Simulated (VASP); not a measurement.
# CsB (Pm-3m) in VASP: a series of runs

CsB is run at these levels: PBE; tasks: single point, relaxation of cell and atoms.

Program: VASP 6.6.1. These are calculated values, not measurements. Logs are shortened: lines on timing, memory, paths and dates and some standing lists are left out, and cuts for length are marked.

### Step 1. The cell of the first run

The structure is cubic, space group Pm-3m (No. 221). Conventional cell: a = 4.007 Å, b = 4.007 Å, c = 4.007 Å, α = 90.00°, β = 90.00°, γ = 90.00°. Within 4.6 Å of Cs (site symmetry m-3m) lie 8 B at 3.47 Å and 6 Cs at 4.01 Å. Within 4.6 Å of B (site symmetry m-3m) lie 8 Cs at 3.47 Å and 6 B at 4.01 Å.

The cell was generated, and may not be a known phase.

### Step 2. Single point, PBE

INCAR reads:

```
PREC = Accurate ; ENCUT = 500
EDIFF = 1E-6 ; ISMEAR = 0
SIGMA = 0.1 ; LREAL = False
LASPH = True ; NELM = 120
ALGO = Normal ; ISIF = 2
LWAVE = False ; LCHARG = False
GGA = PE ; NBANDS = 13
GGA_COMPAT = False
```

KPOINTS reads:

```
regular mesh
0
Gamma
  14 14 14
```

POSCAR reads:

```
CsB
1.0
    4.0065649450      0.0000000000      0.0000000000
    0.0000000000      4.0065649450      0.0000000000
    0.0000000000      0.0000000000      4.0065649450
Cs B
1 1
Direct
    0.5000000000      0.5000000000      0.5000000000
    0.0000000000      0.0000000000      0.0000000000
```

Potentials or basis: VASP PAW PBE potentials, release 64 (Cs_sv, B).

Started as:

```console
$ cat potpaw_PBE.64/Cs_sv/POTCAR potpaw_PBE.64/B/POTCAR > POTCAR
$ mpirun -np 1 vasp_std > vasp.out
```

OUTCAR:

```text
PREC = Accurate
   ENCUT = 500
   EDIFF = 1E-6
   ISMEAR = 0
   LREAL = False
   LASPH = True
   NELM = 120
   ISIF = 2
   GGA = PE

 ion  position               nearest neighbor table
   1  0.500  0.500  0.500-
   2  0.000  0.000  0.000-

  LATTYP: Found a simple cubic cell.
 ALAT       =     4.0065649450

  Lattice vectors:

 A1 = (   4.0065649450,   0.0000000000,   0.0000000000)
 A2 = (   0.0000000000,   4.0065649450,   0.0000000000)
 A3 = (   0.0000000000,   0.0000000000,   4.0065649450)

Analysis of symmetry for initial positions (statically):
=====================================================================
 Subroutine PRICEL returns:
 Original cell was already a primitive cell.

 Routine SETGRP: Setting up the symmetry group for a
 simple cubic supercell.

 Subroutine GETGRP returns: Found 48 space group operations
 (whereof 48 operations were pure point group operations)
 out of a pool of 48 trial point group operations.

The static configuration has the point symmetry O_h .

Analysis of symmetry for dynamics (positions and initial velocities):
=====================================================================
 Subroutine PRICEL returns:
 Original cell was already a primitive cell.

 Routine SETGRP: Setting up the symmetry group for a
 simple cubic supercell.

 Subroutine GETGRP returns: Found 48 space group operations
 (whereof 48 operations were pure point group operations)
 out of a pool of 48 trial point group operations.

The dynamic configuration has the point symmetry O_h .

 Subroutine INISYM returns: Found 48 space group operations
 (whereof 48 operations are pure point group operations),
 and found     1 'primitive' translations

----------------------------------------------------------------------------------------

                                     Primitive cell

  volume of cell :      64.3156

  direct lattice vectors                    reciprocal lattice vectors
     4.006564945  0.000000000  0.000000000     0.249590363  0.000000000  0.000000000
     0.000000000  4.006564945  0.000000000     0.000000000  0.249590363  0.000000000
     0.000000000  0.000000000  4.006564945     0.000000000  0.000000000  0.249590363

  length of vectors
     4.006564945  4.006564945  4.006564945     0.249590363  0.249590363  0.249590363

  position of ions in fractional coordinates (direct lattice)
     0.500000000  0.500000000  0.500000000
     0.000000000  0.000000000  0.000000000

  ion indices of the primitive-cell ions
   primitive index   ion index
                 1           1
                 2           2

----------------------------------------------------------------------------------------

 KPOINTS: regular mesh

Automatic generation of k-mesh.
 Grid dimensions read from file:
 generate k-points for:   14   14   14

 Generating k-lattice:

  Cartesian coordinates                     Fractional coordinates (reciprocal lattice)
     0.017827883  0.000000000  0.000000000     0.071428571  0.000000000  0.000000000
     0.000000000  0.017827883  0.000000000     0.000000000  0.071428571  0.000000000
     0.000000000  0.000000000  0.017827883     0.000000000  0.000000000  0.071428571

  Length of vectors
     0.017827883  0.017827883  0.017827883

  Shift w.r.t. Gamma in fractional coordinates (k-lattice)
     0.000000000  0.000000000  0.000000000

 Subroutine IBZKPT returns following result:
 ===========================================

 Found    120 irreducible k-points:

 Following reciprocal coordinates:
            Coordinates               Weight
  0.000000  0.000000  0.000000      1.000000
  0.071429  0.000000  0.000000      6.000000
  0.142857  0.000000  0.000000      6.000000
  0.214286  0.000000  0.000000      6.000000
  0.285714  0.000000  0.000000      6.000000
  0.357143  0.000000  0.000000      6.000000
[... 16 lines left out ...]
  0.285714  0.214286  0.000000     24.000000
  0.357143  0.214286  0.000000     24.000000
 [... further k-points ...]
   k-points           NKPTS =    120   k-points in BZ     NKDIM =    120   number of bands    NBANDS=     13
   number of dos      NEDOS =    301   number of ions     NIONS =      2
   total plane-waves  NPLWV =  27000
   dimension x,y,z NGX =    30 NGY =   30 NGZ =   30
   dimension x,y,z NGXF=    60 NGYF=   60 NGZF=   60
   ions per type =               1   1
   NGX,Y,Z   is equivalent  to a cutoff of  12.45, 12.45, 12.45 a.u.
   NGXF,Y,Z  is equivalent  to a cutoff of  24.90, 24.90, 24.90 a.u.
 SYSTEM =  unknown system
   PREC   = accura    normal or accurate (medium, high low for compatibility)
   ISTART =      0    job   : 0-new  1-cont  2-samecut
   ICHARG =      2    charge: 1-file 2-atom 10-const
   ISPIN  =      1    spin polarized calculation?
   LNONCOLLINEAR =      F non collinear calculations
   LSORBIT =      F    spin-orbit coupling
   LASPH  =      T    aspherical Exc in radial PAW
   ENCUT  =  500.0 eV  36.75 Ry    6.06 a.u.   7.30  7.30  7.30*2*pi/ulx,y,z
   NELM   =    120;   NELMIN=  2; NELMDL= -5     # of ELM steps
   EDIFF  = 0.1E-05   stopping-criterion for ELM
   LREAL  =      F    real-space projection
   EDIFFG = 0.1E-04   stopping-criterion for IOM
   NSW    =      0    number of steps for IOM
   IBRION =     -1    ionic relax: 0-MD 1-quasi-New 2-CG
   NFREE  =      0    steps in history (QN), initial steepest desc. (CG)
   ISIF   =      2    stress and relaxation
   ISYM   =      2    0-nonsym 1-usesym 2-fastsym
   POTIM  = 0.5000    time-step for ionic-motion
   TEBEG  =    0.0;   TEEND  =   0.0 temperature during run
   PSTRESS=    0.0 pullay stress
   NELECT =      12.0000    total number of electrons
   NUPDOWN=      -1.0000    fix difference up-down
   EMIN   =  10.00;   EMAX   =-10.00  energy-range for DOS
   EFERMI =   0.00;   METHOD = LEGACY
   ISMEAR =     0;   SIGMA  =   0.10  broadening in eV -4-tet -1-fermi 0-gaus
   EFERMI_NEDOS =   21; number of points for ismear=-14 and -15
   IALGO  =     38    algorithm
   IMIX   =      4    mixing-type and parameters
     AMIX     =   0.40;   BMIX     =  1.00
     AMIX_MAG =   1.60;   BMIX_MAG =  1.00
  volume/ion in A,a.u.               =      32.16       217.01
  Fermi-wavevector in a.u.,A,eV,Ry     =   0.935470  1.767781 11.906507  0.875104
  Thomas-Fermi vector in A             =   2.062380
   LORBIT       =      0    0 simple, 1 ext, 2 COOP (PROOUT), +10 PAW based schemes
   GGA     = PE    functional components
   LHFCALC =     F    Hartree Fock is set to
   AEXX    =    0.0000 exact exchange contribution
   IVDW    =     0    specifies the selected vdW correction
   LEPSILON=     F    determine dielectric tensor
   LRPA    =     F    only Hartree local field effects (RPA)
 non-spin polarized calculation
 Gauss-broadening in eV      SIGMA  =   0.10
  energy-cutoff  :      500.00
  volume of cell :       64.32
 maximum number of plane-waves:      1654
 NGX is ok and might be reduce to    30

 number of electron      12.0000001 magnetization

 Free energy of the ion-electron system (eV)
  ---------------------------------------------------
  ext. energy  EPLUGINS =         0.00000000
  ---------------------------------------------------
  free energy    TOTEN  =        -3.51711986 eV

  energy without entropy =       -3.50465900  energy(sigma->0) =       -3.51088943

 E-fermi :   1.7155     XC(G=0):  -8.3800

 val. band max:        1.7132961839   @ k =   0.5000   0.4286   0.2857
 cond. band min:       1.7268781562   @ k =   0.5000   0.2143   0.2143
 fundamental gap:      0.0135819723
 Fermi energy:         1.7155106106

 k-point     1 :       0.0000    0.0000    0.0000
  band No.  band energies     occupation
      1     -20.2203      2.00000
      2      -6.6069      2.00000
      3      -6.6069      2.00000
      4      -6.6069      2.00000
      5      -4.2131      2.00000
      6       3.3114      0.00000
      7       3.3114      0.00000
      8       3.3114      0.00000
      9       4.3351      0.00000
     10       4.3351      0.00000
     11       7.1359      0.00000
     12       9.7008      0.00000
     13       9.7008      0.00000

 k-point     2 :       0.0714    0.0000    0.0000
  band No.  band energies     occupation
      1     -20.2152      2.00000
      2      -6.7041      2.00000
      3      -6.5997      2.00000
      4      -6.5997      2.00000
      5      -4.1272      2.00000
      6       3.0717      0.00000
      7       3.2825      0.00000
      8       3.2825      0.00000
      9       4.3707      0.00000
     10       4.5788      0.00000
     11       7.2782      0.00000
     12       9.6581      0.00000
     13       9.6615      0.00000

 k-point     3 :       0.1429    0.0000    0.0000
  band No.  band energies     occupation
      1     -20.2010      2.00000
      2      -6.9482      2.00000
      3      -6.5795      2.00000
      4      -6.5795      2.00000
      5      -3.9094      2.00000
      6       2.5786      0.00000
      7       3.2007      0.00000
      8       3.2007      0.00000
      9       4.4754      0.00000
     10       5.1318      0.00000
     11       7.6427      0.00000
     12       9.5639      0.00000
     13       9.5639      0.00000
[... 305 lines left out ...]
 k-point    23 :       0.2857    0.2143    0.0000
  band No.  band energies     occupation
      1     -20.1186      2.00000
      2      -7.4379      2.00000
      3      -7.0272      2.00000
      4      -6.4679      2.00000
      5      -3.2160      2.00000
      6       1.5529      1.97855
      7       2.5256      0.00000
      8       3.0064      0.00000
      9       5.6207      0.00000
     10       7.2751      0.00000
     11       7.6377      0.00000
     12       8.3367      0.00000
     13       9.7407      0.00000

 k-point    24 :       0.3571    0.2143    0.0000
  band No.  band energies     occupation
      1     -20.0980      2.00000
      2      -7.6463      2.00000
      3      -6.9831      2.00000
      4      -6.4402      2.00000
      5      -3.1262      2.00000
      6       1.3431      2.00000
      7       2.4690      0.00000
      8       2.9685      0.00000
      9       5.7089      0.00000
     10       7.6298      0.00000
     11       8.0186      0.00000
     12       8.2985      0.00000
     13       9.3548      0.00000

 [... further k-points ...]

------------------------ aborting loop because EDIFF is reached ----------------------------------------

  FORCE on cell =-STRESS in cart. coord.  units (eV):
  Direction    XX          YY          ZZ          XY          YZ          ZX
  --------------------------------------------------------------------------------------
  -------------------------------------------------------------------------------------
  Total        0.0241205      0.0241205      0.0241205      0.0000000      0.0000000      0.0000000
  in kB        0.6008685      0.6008685      0.6008685      0.0000000      0.0000000      0.0000000
  external PRESSURE =       0.6008685 kB  Pullay stress =       0.0000000 kB

 VOLUME and BASIS-vectors are now :
 -----------------------------------------------------------------------------
  energy-cutoff  :      500.00
  volume of cell :       64.32
      direct lattice vectors                 reciprocal lattice vectors
     4.006564945  0.000000000  0.000000000     0.249590363  0.000000000  0.000000000
     0.000000000  4.006564945  0.000000000     0.000000000  0.249590363  0.000000000
     0.000000000  0.000000000  4.006564945     0.000000000  0.000000000  0.249590363

 POSITION                                       TOTAL-FORCE (eV/Angst)
 -----------------------------------------------------------------------------------
      2.00328      2.00328      2.00328         0.000000      0.000000      0.000000
      0.00000      0.00000      0.00000         0.000000      0.000000      0.000000
 -----------------------------------------------------------------------------------
    total drift:                                0.000000      0.000000     -0.000000

  FREE ENERGIE OF THE ION-ELECTRON SYSTEM (eV)
  ---------------------------------------------------
  free  energy   TOTEN  =        -3.5171198625 eV

  energy  without entropy=       -3.5046589962  energy(sigma->0) =       -3.51088943
```

Run time: 59 s. Hardware: 1 thread of Intel Xeon 8481C, shared host; peak memory 0.23 GiB.

What came out:

```
Free energy            : -3.5171 eV
Pressure               : 0.1 GPa
Band gap on the k mesh : zero (bands 6 and 7 overlap by 2.62 eV)
```

Caveat: spin-orbit coupling is left out, which moves the levels of the heavy elements.

### Step 3. Single point, PBE

This run uses another cell than the first one, of 20.67 Å³/atom.

INCAR reads:

```
  ALGO = Normal
  EDIFF = 1E-6
  ENCUT = 500
  GGA = PE
  GGA_COMPAT = False
  ISIF = 2
  ISMEAR = 0
  LASPH = True
  LCHARG = True
  LELF = True
  LREAL = False
  LVHAR = True
  LWAVE = False
  NBANDS = 13
  NELM = 120
  PREC = Accurate
  SIGMA = 0.1
```

KPOINTS reads:

```
k-points
0
Gamma
  6 6 6
```

POSCAR reads:

```
CsB
1.0
    3.4579913900      0.0000000000      0.0000000000
    0.0000000000      3.4579913900      0.0000000000
    0.0000000000      0.0000000000      3.4579913900
Cs B
1 1
Direct
    0.5000000000      0.5000000000      0.5000000000
    0.0000000000      0.0000000000      0.0000000000
```

Potentials or basis: VASP PAW PBE potentials, release 64 (Cs_sv, B).

Started as:

```console
$ cat potpaw_PBE.64/Cs_sv/POTCAR potpaw_PBE.64/B/POTCAR > POTCAR
$ mpirun -np 1 vasp_std > vasp.out
```

OUTCAR:

```text
EDIFF = 1E-6
   ENCUT = 500
   GGA = PE
   ISIF = 2
   ISMEAR = 0
   LASPH = True
   LREAL = False
   NELM = 120
   PREC = Accurate

 ion  position               nearest neighbor table
   1  0.500  0.500  0.500-
   2  0.000  0.000  0.000-

  LATTYP: Found a simple cubic cell.
 ALAT       =     3.4579913900

  Lattice vectors:

 A1 = (   3.4579913900,   0.0000000000,   0.0000000000)
 A2 = (   0.0000000000,   3.4579913900,   0.0000000000)
 A3 = (   0.0000000000,   0.0000000000,   3.4579913900)

Analysis of symmetry for initial positions (statically):
=====================================================================
 Subroutine PRICEL returns:
 Original cell was already a primitive cell.

 Routine SETGRP: Setting up the symmetry group for a
 simple cubic supercell.

 Subroutine GETGRP returns: Found 48 space group operations
 (whereof 48 operations were pure point group operations)
 out of a pool of 48 trial point group operations.

The static configuration has the point symmetry O_h .

[... 166 lines left out ...]
      2      -3.5741      2.00000
      3      -3.5741      2.00000
      4      -3.5741      2.00000
      5      -1.8957      2.00000
      6       6.2483      0.00000
      7       6.2483      0.00000
      8       6.9677      0.00000
      9       6.9677      0.00000
     10       6.9677      0.00000
     11      14.4339      0.00000
     12      14.4339      0.00000
     13      14.4340      0.00000
[... 290 lines left out ...]
  band No.  band energies     occupation
      1     -16.8354      2.00000
      2      -5.2740      2.00000
      3      -5.2740      2.00000
      4      -5.2740      2.00000
      5       0.0048      2.00000
      6       1.9392      2.00000
      7       1.9392      2.00000
      8       1.9392      2.00000
      9      15.2721      0.00000
     10      15.2721      0.00000
     11      15.2721      0.00000
     12      17.9349      0.00000
     13      17.9349      0.00000

------------------------ aborting loop because EDIFF is reached ----------------------------------------

  FORCE on cell =-STRESS in cart. coord.  units (eV):
  Direction    XX          YY          ZZ          XY          YZ          ZX
  --------------------------------------------------------------------------------------
  -------------------------------------------------------------------------------------
  Total        3.8015593      3.8015593      3.8015593      0.0000000      0.0000000     -0.0000000
  in kB      147.2992805    147.2992805    147.2992805      0.0000000      0.0000000     -0.0000000
  external PRESSURE =     147.2992805 kB  Pullay stress =       0.0000000 kB

 VOLUME and BASIS-vectors are now :
 -----------------------------------------------------------------------------
  energy-cutoff  :      500.00
  volume of cell :       41.35
      direct lattice vectors                 reciprocal lattice vectors
     3.457991390  0.000000000  0.000000000     0.289185220  0.000000000  0.000000000
     0.000000000  3.457991390  0.000000000     0.000000000  0.289185220  0.000000000
     0.000000000  0.000000000  3.457991390     0.000000000  0.000000000  0.289185220

 POSITION                                       TOTAL-FORCE (eV/Angst)
 -----------------------------------------------------------------------------------
      1.72900      1.72900      1.72900         0.000000      0.000000      0.000000
      0.00000      0.00000      0.00000         0.000000      0.000000      0.000000
 -----------------------------------------------------------------------------------
    total drift:                                0.000000      0.000000      0.000000

  FREE ENERGIE OF THE ION-ELECTRON SYSTEM (eV)
  ---------------------------------------------------
  free  energy   TOTEN  =        -2.7848836699 eV

  energy  without entropy=       -2.7683331648  energy(sigma->0) =       -2.77660842
```

OSZICAR:

```text
N       E                     dE             d eps       ncg     rms          rms(c)
DAV:   1     0.481594776027E+02    0.48159E+02   -0.52292E+03   520   0.781E+02
DAV:   2    -0.608867940889E+00   -0.48768E+02   -0.46650E+02   731   0.139E+02
DAV:   3    -0.309180389334E+01   -0.24829E+01   -0.24671E+01   670   0.311E+01
DAV:   4    -0.310484232547E+01   -0.13038E-01   -0.13037E-01   608   0.252E+00
DAV:   5    -0.310487530724E+01   -0.32982E-04   -0.32982E-04   665   0.135E-01    0.186E+00
DAV:   6    -0.281873301665E+01    0.28614E+00   -0.47142E-01   570   0.344E+00    0.675E-01
DAV:   7    -0.278498894183E+01    0.33744E-01   -0.17183E-01   590   0.211E+00    0.298E-01
DAV:   8    -0.278502921225E+01   -0.40270E-04   -0.92231E-03   630   0.622E-01    0.513E-02
DAV:   9    -0.278488502209E+01    0.14419E-03   -0.55199E-04   590   0.133E-01    0.209E-02
DAV:  10    -0.278488521692E+01   -0.19484E-06   -0.50584E-05   635   0.477E-02    0.473E-03
DAV:  11    -0.278488419294E+01    0.10240E-05   -0.72442E-06   595   0.148E-02    0.268E-03
DAV:  12    -0.278488366990E+01    0.52305E-06   -0.66685E-07   390   0.532E-03
   1 F= -.27848837E+01 E0= -.27766084E+01  d E =-.165505E-01
```

stdout:

```text
POSCAR found type information on POSCAR CsB
 POSCAR found :  2 types and       2 ions
 scaLAPACK will be used
 LDA part: xc-table for (Slater+PW92), standard interpolation
 POSCAR, INCAR and KPOINTS ok, starting setup
 FFT: planning ... GRIDC
 FFT: planning ... GRID_SOFT
 FFT: planning ... GRID
 WAVECAR not read
 entering main loop
```

It took 6.9 s on 1 thread of Intel Xeon (Emerald Rapids), shared host; peak memory 0.16 GiB.

What came out:

```yaml
Free_energy: -2.7849 eV
Pressure: 14.7 GPa
Band_gap_on_the_k_mesh: zero (bands 6 and 7 overlap by 4.31 eV)
```

Caveat: the cell stands under pressure; spin-orbit coupling is left out, which moves the levels of the heavy elements.

(Part 1 of 2 ends here.)

The gap in the log of VASP goes by the Fermi energy; the results here count the filled bands.